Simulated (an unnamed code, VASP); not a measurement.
Two plane-wave programs on PbO

Contents of INCAR:

```
SYSTEM = PbO
PREC = Accurate ; ENCUT = 520
EDIFF = 1E-6 ; ISMEAR = 0
SIGMA = 0.05 ; LREAL = .FALSE.
LASPH = .TRUE. ; NELM = 60
ALGO = Normal ; ISIF = 2
LWAVE = .FALSE. ; LCHARG = .FALSE.
GGA = PE ; NBANDS = 28
```

Contents of KPOINTS:

```
regular mesh
0
G
  10 10 6
  0 0 0
```

Contents of POSCAR:

```
PbO
1.0
    3.6181561545      0.0000000000      0.0000000000
   -1.8090780772      3.1334151446      0.0000000000
    0.0000000000      0.0000000000      6.3515547832
Pb O
2 2
Direct
    0.3333333333      0.6666666667      0.2500000000
    0.6666666667      0.3333333333      0.7531488353
    0.0000000000      0.0000000000      0.0000000000
    0.0000000000      0.0000000000      0.5000000000
```

Input for the unnamed code:

```yaml
crystal:
  lattice:
    - [3.6181561545, 0.0, 0.0]
    - [-1.8090780772, 3.1334151446, 0.0]
    - [0.0, 0.0, 6.3515547832]
  atoms:
    - { symbol: Pb, position: [0.3333333333, 0.6666666667, 0.25] }
    - { symbol: Pb, position: [0.6666666667, 0.3333333333, 0.7531488353] }
    - { symbol: O, position: [0.0, 0.0, 0.0] }
    - { symbol: O, position: [0.0, 0.0, 0.5] }
basis:
  ecutwfc: 420
  ecutrho_ratio: 4
kpoints:
  mp_grid: { grid: [10, 10, 6] }
hamiltonian:
  xc: pbe
scf:
  occupations: { method: gaussian, width: 0.05 }
output:
  forces: true
  stress: true
  eigenvalues: true
```

Alike in both runs: task single point; functional PBE; k mesh 10 × 10 × 6; occupations gaussian, width 0.05 eV; no spin polarisation.

|  | VASP | unnamed code |
| --- | --- | --- |
| version | VASP 6.6.1 | unnamed code |
| potentials or method | VASP PAW PBE potentials, release 64 (Pb_d, O) | scalar-relativistic, plane waves, PAW |
| plane-wave cutoff (eV) | 520 | 420 |
| valence electrons in the cell | 40 | 40 |

```tsv
	VASP	unnamed code	unnamed code less VASP
gap on the k mesh at the Fermi level (eV)	0.18	0.18	-0.001
least direct gap on the mesh (eV)	0.20	0.19	-0.003
pressure (GPa)	0.0	0.0	+0.06
rms of the force components (eV/Å)	0.056	0.056	-0.0001
```

Atom by atom the forces differ by 0.000 eV/Å (rms over components). With one functional, cell and mesh, what is left measures potentials, basis and numerics.

Neither program's run includes spin-orbit coupling.

Cost of the runs:

|  | unnamed code | VASP |
| --- | --- | --- |
| wall time | 4.3 s | not given |
| run on | 2 threads | 1 core |
| processor | Arm Neoverse V2 | AMD EPYC 7R13 (Zen 3) |
| launch command | `dft run input.yaml --threads 2 --pin off --max-ram 2662MiB --backend cpu --events-out ev --progress --plain --runs-dir out` | `mpirun -np 1 vasp_std > vasp.out` |

Each time is that of a single run on a host shared with other jobs, which can slow it. A run may also have computed things that aren't shown. The unnamed code was a development build. These times show the scale of the cost.
